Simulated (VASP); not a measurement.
# MgReP3 in VASP: further runs

MgReP3 is run at these levels: PBE; tasks: single point.

Program: VASP 6.6.1. These are calculated values, not measurements. Logs are shortened: lines on timing, memory, paths and dates and some standing lists are left out, and cuts for length are marked.

**1. The cell of the first run**

The structure is trigonal, space group R3m (No. 160). The conventional cell has a = 5.402 Å, b = 5.402 Å, c = 10.610 Å, α = 90.00°, β = 90.00°, γ = 120.00°. Within 3.7 Å of Mg (site symmetry 3m) lie 9 P at 2.79 to 3.09 Å and 4 Re at 3.12 to 3.44 Å. Within 3.0 Å of Re (site symmetry 3m) lie 6 P at 2.30 to 2.51 Å. P (site symmetry m) has 2 P at 2.18 Å and 2 Re at 2.30 to 2.51 Å and 1 Mg at 2.79 Å within 2.9 Å.

**2. Single point, PBE (17.87 Å³/atom)**

INCAR

```
SYSTEM = MgReP3
ALGO = Normal ; EDIFF = 1E-6
ENCUT = 600 ; GGA = PE
GGA_COMPAT = .False. ; ISIF = 2
ISMEAR = 0 ; LASPH = .True.
LCHARG = .True. ; LELF = .True.
LREAL = .False. ; LVHAR = .True.
LWAVE = .False. ; NBANDS = 20
NELM = 120 ; PREC = Accurate
SIGMA = 0.1
```

KPOINTS

```
k-points
0
Gamma
  6 6 6
  0 0 0
```

POSCAR

```
MgReP3
1.0
    2.7009349411      1.5593855153      3.5365972468
   -2.7009349411      1.5593855153      3.5365972468
    0.0000000000     -3.1187710306      3.5365972468
Mg Re P
1 1 3
Direct
    0.1119774771      0.1119774771      0.1119774771
    0.4360071221      0.4360071221      0.4360071221
    0.5062808860      0.9103601888      0.5062808860
    0.9103601888      0.5062808860      0.5062808860
    0.5062808860      0.5062808860      0.9103601888
```

Potentials or basis: VASP PAW PBE potentials, release 64 (Mg, Re, P).

The run is started by

```sh
> cat potpaw_PBE.64/Mg/POTCAR potpaw_PBE.64/Re/POTCAR potpaw_PBE.64/P/POTCAR > POTCAR
> mpirun -np 1 vasp_std > vasp.out
```

OUTCAR:

```text
SYSTEM = MgReP3
   EDIFF = 1E-6
   ENCUT = 600
   GGA = PE
   ISIF = 2
   ISMEAR = 0
   LASPH = .True.
   LREAL = .False.
   NELM = 120
   PREC = Accurate

 ion  position               nearest neighbor table
   1  0.112  0.112  0.112-   5 2.79   4 2.79   3 2.79   4 3.09   3 3.09   3 3.09   4 3.09   5 3.09
                             5 3.09   2 3.12   2 3.12   2 3.12   2 3.44
   2  0.436  0.436  0.436-   5 2.30   3 2.30   4 2.30   5 2.51   3 2.51   4 2.51   1 3.12   1 3.12
                             1 3.12   1 3.44
   3  0.506  0.910  0.506-   5 2.18   4 2.18   2 2.30   2 2.51   1 2.79   1 3.09   1 3.09
   4  0.910  0.506  0.506-   5 2.18   3 2.18   2 2.30   2 2.51   1 2.79   1 3.09   1 3.09
   5  0.506  0.506  0.910-   3 2.18   4 2.18   2 2.30   2 2.51   1 2.79   1 3.09   1 3.09

  LATTYP: Found a trigonal (rhomboedric) cell.
 ALAT       =     4.7153210736
 COS(alpha) =     0.3438007913

  Lattice vectors:

 A1 = (   2.7009349411,   1.5593855153,   3.5365972468)
 A2 = (  -2.7009349411,   1.5593855153,   3.5365972468)
 A3 = (   0.0000000000,  -3.1187710306,   3.5365972468)

Analysis of symmetry for initial positions (statically):
=====================================================================
 Subroutine PRICEL returns:
 Original cell was already a primitive cell.

 Routine SETGRP: Setting up the symmetry group for a
 trigonal (rhombohedral) supercell.

 Subroutine GETGRP returns: Found  6 space group operations
 (whereof  6 operations were pure point group operations)
 out of a pool of 12 trial point group operations.

The static configuration has the point symmetry C_3v.

Analysis of symmetry for dynamics (positions and initial velocities):
=====================================================================
 Subroutine PRICEL returns:
 Original cell was already a primitive cell.

 Routine SETGRP: Setting up the symmetry group for a
 trigonal (rhombohedral) supercell.

 Subroutine GETGRP returns: Found  6 space group operations
 (whereof  6 operations were pure point group operations)
 out of a pool of 12 trial point group operations.

The dynamic configuration has the point symmetry C_3v.

 Subroutine INISYM returns: Found  6 space group operations
 (whereof  6 operations are pure point group operations),
 and found     1 'primitive' translations

----------------------------------------------------------------------------------------

                                     Primitive cell

  volume of cell :      89.3726

  direct lattice vectors                    reciprocal lattice vectors
     2.700934941  1.559385515  3.536597247     0.185121082  0.106879707  0.094252557
    -2.700934941  1.559385515  3.536597247    -0.185121082  0.106879707  0.094252557
     0.000000000 -3.118771031  3.536597247     0.000000000 -0.213759414  0.094252557

  length of vectors
     4.715321074  4.715321074  4.715321074     0.233616419  0.233616419  0.233616419

  position of ions in fractional coordinates (direct lattice)
     0.111977477  0.111977477  0.111977477
     0.436007122  0.436007122  0.436007122
     0.506280886  0.910360189  0.506280886
     0.910360189  0.506280886  0.506280886
     0.506280886  0.506280886  0.910360189

  ion indices of the primitive-cell ions
   primitive index   ion index
                 1           1
                 2           2
                 3           3
                 4           4
                 5           5

----------------------------------------------------------------------------------------

 KPOINTS: k-points

Automatic generation of k-mesh.
 Grid dimensions read from file:
 generate k-points for:    6    6    6

 Generating k-lattice:

  Cartesian coordinates                     Fractional coordinates (reciprocal lattice)
     0.030853514  0.017813284  0.015708759     0.166666667  0.000000000 -0.000000000
    -0.030853514  0.017813284  0.015708759     0.000000000  0.166666667 -0.000000000
     0.000000000 -0.035626569  0.015708759    -0.000000000 -0.000000000  0.166666667

  Length of vectors
     0.038936070  0.038936070  0.038936070

  Shift w.r.t. Gamma in fractional coordinates (k-lattice)
     0.000000000  0.000000000  0.000000000

 Subroutine IBZKPT returns following result:
 ===========================================

 Found     32 irreducible k-points:

 Following reciprocal coordinates:
            Coordinates               Weight
  0.000000  0.000000  0.000000      1.000000
  0.166667 -0.000000  0.000000      6.000000
  0.333333  0.000000  0.000000      6.000000
  0.500000  0.000000  0.000000      3.000000
  0.166667  0.166667  0.000000      6.000000
  0.333333  0.166667  0.000000     12.000000
[... 16 lines left out ...]
  0.500000  0.500000  0.166667      6.000000
 -0.333333  0.500000  0.166667     12.000000
 [... further k-points ...]
   k-points           NKPTS =     32   k-points in BZ     NKDIM =     32   number of bands    NBANDS=     20
   number of dos      NEDOS =    301   number of ions     NIONS =      5
   total plane-waves  NPLWV =  64000
   dimension x,y,z NGX =    40 NGY =   40 NGZ =   40
   dimension x,y,z NGXF=    80 NGYF=   80 NGZF=   80
   ions per type =               1   1   3
   NGX,Y,Z   is equivalent  to a cutoff of  14.10, 14.10, 14.10 a.u.
   NGXF,Y,Z  is equivalent  to a cutoff of  28.21, 28.21, 28.21 a.u.
 SYSTEM =  MgReP3
   PREC   = accura    normal or accurate (medium, high low for compatibility)
   ISTART =      0    job   : 0-new  1-cont  2-samecut
   ICHARG =      2    charge: 1-file 2-atom 10-const
   ISPIN  =      1    spin polarized calculation?
   LNONCOLLINEAR =      F non collinear calculations
   LSORBIT =      F    spin-orbit coupling
   LASPH  =      T    aspherical Exc in radial PAW
   ENCUT  =  600.0 eV  44.10 Ry    6.64 a.u.   9.42  9.42  9.42*2*pi/ulx,y,z
   NELM   =    120;   NELMIN=  2; NELMDL= -5     # of ELM steps
   EDIFF  = 0.1E-05   stopping-criterion for ELM
   LREAL  =      F    real-space projection
   EDIFFG = 0.1E-04   stopping-criterion for IOM
   NSW    =      0    number of steps for IOM
   IBRION =     -1    ionic relax: 0-MD 1-quasi-New 2-CG
   NFREE  =      0    steps in history (QN), initial steepest desc. (CG)
   ISIF   =      2    stress and relaxation
   ISYM   =      2    0-nonsym 1-usesym 2-fastsym
   POTIM  = 0.5000    time-step for ionic-motion
   TEBEG  =    0.0;   TEEND  =   0.0 temperature during run
   PSTRESS=    0.0 pullay stress
   NELECT =      24.0000    total number of electrons
   NUPDOWN=      -1.0000    fix difference up-down
   EMIN   =  10.00;   EMAX   =-10.00  energy-range for DOS
   EFERMI =   0.00;   METHOD = LEGACY
   ISMEAR =     0;   SIGMA  =   0.10  broadening in eV -4-tet -1-fermi 0-gaus
   EFERMI_NEDOS =   21; number of points for ismear=-14 and -15
   IALGO  =     38    algorithm
   IMIX   =      4    mixing-type and parameters
     AMIX     =   0.40;   BMIX     =  1.00
     AMIX_MAG =   1.60;   BMIX_MAG =  1.00
  volume/ion in A,a.u.               =      17.87       120.62
  Fermi-wavevector in a.u.,A,eV,Ry     =   1.056194  1.995918 15.177926  1.115546
  Thomas-Fermi vector in A             =   2.191421
   LORBIT       =      0    0 simple, 1 ext, 2 COOP (PROOUT), +10 PAW based schemes
   GGA     = PE    functional components
   LHFCALC =     F    Hartree Fock is set to
   AEXX    =    0.0000 exact exchange contribution
   IVDW    =     0    specifies the selected vdW correction
   LEPSILON=     F    determine dielectric tensor
   LRPA    =     F    only Hartree local field effects (RPA)
 non-spin polarized calculation
 Gauss-broadening in eV      SIGMA  =   0.10
  energy-cutoff  :      600.00
  volume of cell :       89.37
 maximum number of plane-waves:      3015
 NGX is ok and might be reduce to    40
   NGX = 19   NGY = 19   NGZ = 19

 number of electron      24.0000000 magnetization

 Free energy of the ion-electron system (eV)
  ---------------------------------------------------
  ext. energy  EPLUGINS =         0.00000000
  ---------------------------------------------------
  free energy    TOTEN  =       -30.52913040 eV

  energy without entropy =      -30.52719242  energy(sigma->0) =      -30.52816141

 E-fermi :   7.0859     XC(G=0): -10.1810

 val. band max:        6.6822300333   @ k =   0.5000   0.5000   0.3333
 cond. band min:       7.1003422592   @ k =   0.5000   0.5000   0.5000
 fundamental gap:      0.4181122259
 Fermi energy:         7.0858566961

 k-point     1 :       0.0000    0.0000    0.0000
  band No.  band energies     occupation
      1      -9.0038      2.00000
      2      -3.4171      2.00000
      3      -3.4171      2.00000
      4      -1.2050      2.00000
      5       1.3255      2.00000
      6       1.6624      2.00000
[... 12 lines left out ...]
     19      11.2111      0.00000
     20      11.2227      0.00000

 k-point     2 :       0.1667   -0.0000    0.0000
  band No.  band energies     occupation
      1      -8.9000      2.00000
      2      -3.7810      2.00000
      3      -3.4440      2.00000
      4      -0.7888      2.00000
      5       1.1173      2.00000
      6       1.8104      2.00000
[... 12 lines left out ...]
     19      10.7426      0.00000
     20      11.2629      0.00000

 k-point     3 :       0.3333    0.0000    0.0000
  band No.  band energies     occupation
      1      -8.6686      2.00000
      2      -4.3659      2.00000
      3      -3.4968      2.00000
      4      -0.1037      2.00000
      5       0.8973      2.00000
      6       2.0147      2.00000
[... 12 lines left out ...]
     19      11.1925      0.00000
     20      11.6051      0.00000

 k-point     4 :       0.5000    0.0000    0.0000
  band No.  band energies     occupation
      1      -8.5371      2.00000
      2      -4.6328      2.00000
      3      -3.5228      2.00000
      4       0.1888      2.00000
      5       0.8215      2.00000
      6       2.0737      2.00000
[... 12 lines left out ...]
     19      11.1478      0.00000
     20      12.3363      0.00000

 k-point     5 :       0.1667    0.1667    0.0000
  band No.  band energies     occupation
      1      -8.8466      2.00000
      2      -3.7699      2.00000
      3      -3.3754      2.00000
      4      -0.9606      2.00000
      5       1.2080      2.00000
      6       1.6507      2.00000
[... 12 lines left out ...]
     19      11.4246      0.00000
     20      11.4401      0.00000

 k-point     6 :       0.3333    0.1667    0.0000
  band No.  band energies     occupation
      1      -8.6442      2.00000
      2      -4.1854      2.00000
      3      -3.4402      2.00000
      4      -0.5052      2.00000
      5       1.1548      2.00000
      6       1.3678      2.00000
[... 12 lines left out ...]
     19      11.4075      0.00000
     20      11.7142      0.00000

 k-point     7 :       0.5000    0.1667   -0.0000
  band No.  band energies     occupation
      1      -8.4788      2.00000
      2      -4.5599      2.00000
      3      -3.5618      2.00000
      4       0.0821      2.00000
      5       0.9543      2.00000
      6       1.4773      2.00000
[... 12 lines left out ...]
     19      11.4640      0.00000
     20      11.8652      0.00000
[... 277 lines left out ...]
 k-point    20 :       0.5000    0.3333    0.1667
  band No.  band energies     occupation
      1      -8.3941      2.00000
      2      -4.1350      2.00000
      3      -3.2800      2.00000
      4      -0.7362      2.00000
      5       0.4535      2.00000
      6       0.9028      2.00000
[... 12 lines left out ...]
     19      11.3740      0.00000
     20      12.7736      0.00000

 k-point    21 :      -0.3333    0.3333    0.1667
  band No.  band energies     occupation
      1      -8.3523      2.00000
      2      -4.5196      2.00000
      3      -3.4752      2.00000
      4      -0.2288      2.00000
      5       0.6579      2.00000
      6       1.0953      2.00000
[... 12 lines left out ...]
     19      11.6557      0.00000
     20      12.6213      0.00000

 k-point    22 :      -0.1667    0.3333    0.1667
  band No.  band energies     occupation
      1      -8.4858      2.00000
      2      -4.5277      2.00000
      3      -3.5313      2.00000
      4      -0.1373      2.00000
      5       1.0823      2.00000
      6       1.2865      2.00000
[... 12 lines left out ...]
     19      11.3679      0.00000
     20      11.8676      0.00000

 k-point    23 :       0.5000    0.5000    0.1667
  band No.  band energies     occupation
      1      -8.2941      2.00000
      2      -4.2848      2.00000
      3      -3.1642      2.00000
      4      -0.7764      2.00000
      5       0.0154      2.00000
      6       1.0813      2.00000
[... 12 lines left out ...]
     19      12.0201      0.00000
     20      12.2357      0.00000

 k-point    24 :      -0.3333    0.5000    0.1667
  band No.  band energies     occupation
      1      -8.2874      2.00000
      2      -4.5027      2.00000
      3      -3.4118      2.00000
      4      -0.3259      2.00000
      5       0.3057      2.00000
      6       1.1532      2.00000
[... 12 lines left out ...]
     19      11.8598      0.00000
     20      12.6930      0.00000

 [... further k-points ...]
[... 5 lines left out ...]
  --------------------------------------------------------------------------------------
  -------------------------------------------------------------------------------------
  Total        1.7536458      1.7536458      2.0778690      0.0000000      0.0000000      0.0000000
  in kB       31.4374993     31.4374993     37.2498283      0.0000000      0.0000000      0.0000000
  external PRESSURE =      33.3749423 kB  Pullay stress =       0.0000000 kB

 VOLUME and BASIS-vectors are now :
 -----------------------------------------------------------------------------
  energy-cutoff  :      600.00
  volume of cell :       89.37
      direct lattice vectors                 reciprocal lattice vectors
     2.700934941  1.559385515  3.536597247     0.185121082  0.106879707  0.094252557
    -2.700934941  1.559385515  3.536597247    -0.185121082  0.106879707  0.094252557
     0.000000000 -3.118771031  3.536597247     0.000000000 -0.213759414  0.094252557

 POSITION                                       TOTAL-FORCE (eV/Angst)
 -----------------------------------------------------------------------------------
      0.00000      0.00000      1.18806        -0.000000      0.000000      0.001797
      0.00000      0.00000      4.62594        -0.000000      0.000000      0.027377
     -1.09139      0.63012      6.80060         0.107043     -0.061801     -0.009725
      1.09139      0.63012      6.80060        -0.107043     -0.061801     -0.009725
      0.00000     -1.26023      6.80060        -0.000000      0.123603     -0.009725
 -----------------------------------------------------------------------------------
    total drift:                               -0.000000      0.000000     -0.000016

  FREE ENERGIE OF THE ION-ELECTRON SYSTEM (eV)
  ---------------------------------------------------
  free  energy   TOTEN  =       -30.5291304041 eV

  energy  without entropy=      -30.5271924168  energy(sigma->0) =      -30.52816141
```

Run time: 1.9 min. Hardware: 1 thread of Intel Xeon (Emerald Rapids), shared host; peak memory 0.29 GiB.

What came out:

| Item | Value |
| --- | --- |
| Free energy | -30.5291 eV |
| Pressure | 3.3 GPa |
| Largest force | 0.124 eV/Å |
| Band gap on the k mesh | 0.03 eV |

Forces in eV/Å, atoms in the order of the input:
```
Mg   0.000  0.000  0.002
Re   0.000  0.000  0.027
P    0.107 -0.062 -0.010
P   -0.107 -0.062 -0.010
P    0.000  0.124 -0.010
```

Stress tensor (GPa, compression positive):
```
3.14 0.00 0.00
0.00 3.14 0.00
0.00 0.00 3.72
```

Caveat: the cell stands under pressure; the smearing spreads over this small gap; spin-orbit coupling is left out, which moves the levels of the heavy elements. A k mesh can miss the band edges.

(Continued in part 2 of 2.)

The gap in the log of VASP goes by the Fermi energy; the results here count the filled bands.